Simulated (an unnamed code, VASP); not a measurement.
**AlN: VASP beside the unnamed code**

Contents of INCAR:

```
SYSTEM = AlN
PREC = Accurate
ENCUT = 520
EDIFF = 1E-7
ISMEAR = 0
SIGMA = 0.05
LREAL = .False.
LASPH = .True.
NELM = 100
ALGO = Normal
ISIF = 2
LWAVE = .False.
LCHARG = .False.
IBRION = 2
NSW = 50
EDIFFG = -0.01
```

The input KPOINTS:

```
Automatic mesh
0
Gamma
  9 9 6
  0 0 0
```

The input POSCAR:

```
AlN
1.0
    3.1813000000      0.0000000000      0.0000000000
   -1.5906500000      2.7550866171      0.0000000000
    0.0000000000      0.0000000000      4.9435842660
Al N
2 2
Direct
    0.3333333333      0.6666666667      0.0015210172
    0.6666666667      0.3333333333      0.5015210172
    0.3333333333      0.6666666667      0.3834789828
    0.6666666667      0.3333333333      0.8834789828
```

Input for the unnamed code:

```yaml
crystal:
  lattice:
    - [3.1813, 0.0, 0.0]
    - [-1.59065, 2.7550866171, 0.0]
    - [0.0, 0.0, 4.943584266]
  atoms:
    - { symbol: Al, position: [0.3333333333, 0.6666666667, 0.0015210172] }
    - { symbol: Al, position: [0.6666666667, 0.3333333333, 0.5015210172] }
    - { symbol: "N", position: [0.3333333333, 0.6666666667, 0.3834789828] }
    - { symbol: "N", position: [0.6666666667, 0.3333333333, 0.8834789828] }
basis:
  ecutwfc: 520.0
kpoints:
  mp_grid: { grid: [9, 9, 6] }
hamiltonian:
  xc: lda
  pseudopotentials: { kind: paw, paw: { folder: soft_1 } }
scf:
  occupations: { method: gaussian, width: 0.05 }
output:
  forces: true
  stress: true
  eigenvalues: true
relax:
  adjacent_minimum: "off"
  f_tol: 0.01
  max_steps: 30
```

Alike in both runs: task relaxation of the atoms; functional LDA; k mesh 9 × 9 × 6; occupations gaussian, width 0.05 eV; no spin polarisation.

|  | VASP | unnamed code |
| --- | --- | --- |
| version | VASP 6.6.1 | unnamed code |
| potentials or method | VASP PAW LDA potentials, release 64 (Al, N), cutoff 520 eV | scalar-relativistic, plane waves, PAW |
| valence electrons in the cell | 16 | 16 |

The unnamed code gave:

```
gap on the k mesh at the Fermi level, each at its own relaxed structure (eV) : 3.75
```

**Question.** Which values does VASP return?

**Answer.** gap on the k mesh at the Fermi level, each at its own relaxed structure (eV): 3.76.

LDA's correlation is that of Perdew and Zunger in VASP and of Perdew and Wang (1992) in the unnamed code. The unnamed code's warnings: stress scf threshold loose.

Cost of the runs:

- unnamed code: 10 s of wall time on 1 thread of an Intel Xeon Platinum 8259CL (Skylake/Cascade Lake), started by `dft run input.yaml --threads 1 --pin off --max-ram 2048MiB --backend cpu --events-out ev --progress --plain --runs-dir out`.

Each time is that of a single run on a host shared with other jobs, which can slow it. The unnamed code's time covers its whole relaxation, of 4 steps. The unnamed code was a development build. These times show the scale of the cost.
